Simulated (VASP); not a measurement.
Write the native input for VASP 6.6.1 that does the following.

- Task: G0W0 quasiparticle levels
- Functional: PBE
- Potentials or basis: VASP PAW PBE potentials, release 64 (F_GW, Li_GW, Br_GW)
- Cutoff: 500 eV
- k mesh: 4 × 4 × 4
- Occupations: gaussian, width 0.01 eV
- Spin: no spin polarisation
- Dipole correction: no
- GW scheme: G0W0
- GW iterations: 1
- Cutoff of the response function: 150
- Frequency points: 48
- Empty bands: 80
- Further INCAR settings: ALGO = EVGW0; EDIFF = 1e-08; NBANDS = 88

The system is Li2BrF.

```
F Li Br
1.0
     3.55246    0.00000    0.00000
     0.00000    3.55246    0.00000
     0.00000    0.00000    4.82329
F Li Br
1 2 1
Direct
  0.00000 0.00000 0.00000
  0.00000 0.00000 0.50000
  0.50000 0.50000 0.00000
  0.50000 0.50000 0.50000
```

These files were run (other wordings do the same):

POSCAR

```
Li2BrF
1.0
    3.5524599019      0.0000000000      0.0000000000
    0.0000000000      3.5524599019      0.0000000000
    0.0000000000      0.0000000000      4.8232899083
F Li Br
1 2 1
Direct
    0.0000000000      0.0000000000      0.0000000000
    0.0000000000      0.0000000000      0.5000000000
    0.5000000000      0.5000000000      0.0000000000
    0.5000000000      0.5000000000      0.5000000000
```

INCAR.step1

```
  PREC = Accurate
  ENCUT = 500
  EDIFF = 1E-8
  ISMEAR = 0
  SIGMA = 0.01
  LREAL = False
  LASPH = True
  NELM = 100
  ALGO = Normal
  LWAVE = True
  LCHARG = False
  GGA = PE
```

INCAR.step2

```
  PREC = Accurate
  ENCUT = 500
  EDIFF = 1E-8
  ISMEAR = 0
  SIGMA = 0.01
  LREAL = False
  LASPH = True
  NELM = 1
  ALGO = Exact
  LWAVE = True
  LCHARG = False
  GGA = PE
  NBANDS = 88
  LOPTICS = True
  ISTART = 1
```

INCAR.step3

```
  PREC = Accurate
  ENCUT = 500
  EDIFF = 1E-8
  ISMEAR = 0
  SIGMA = 0.01
  LREAL = False
  LASPH = True
  ALGO = EVGW0
  LWAVE = False
  LCHARG = False
  GGA = PE
  NELMGW = 1
  NBANDS = 88
  ENCUTGW = 150.0
  NOMEGA = 48
  PRECFOCK = Fast
  ISTART = 1
  NBANDSGW = 16
```

KPOINTS

```
Automatic mesh
0
Gamma
  4 4 4
```

Potentials or basis: VASP PAW PBE potentials, release 64 (F_GW, Li_GW, Br_GW).

The run is started by

```bash
$ cat potpaw_PBE.64/F_GW/POTCAR potpaw_PBE.64/Li_GW/POTCAR potpaw_PBE.64/Br_GW/POTCAR > POTCAR
$ cp INCAR.step1 INCAR
$ mpirun -np 1 vasp_std > vasp.out
$ cp INCAR.step2 INCAR
$ mpirun -np 1 vasp_std > vasp.out
$ cp INCAR.step3 INCAR
$ mpirun -np 1 vasp_std > vasp.out
```

It gave:

```yaml
Band_gap_on_the_k_mesh_mean-field_level: 5.52 eV, direct
Quasiparticle_gap: 8.12 eV
Least_direct_quasiparticle_gap: 8.12 eV
```

Caveat: the k points lie up to 0.44 Å⁻¹ apart; bands, screening cutoff and mesh are small and nothing is extrapolated, so the quasiparticle values aren't converged.

It took 9.1 min on 1 thread of Intel Xeon 8259CL (shared host), peak memory 1.1 GiB.
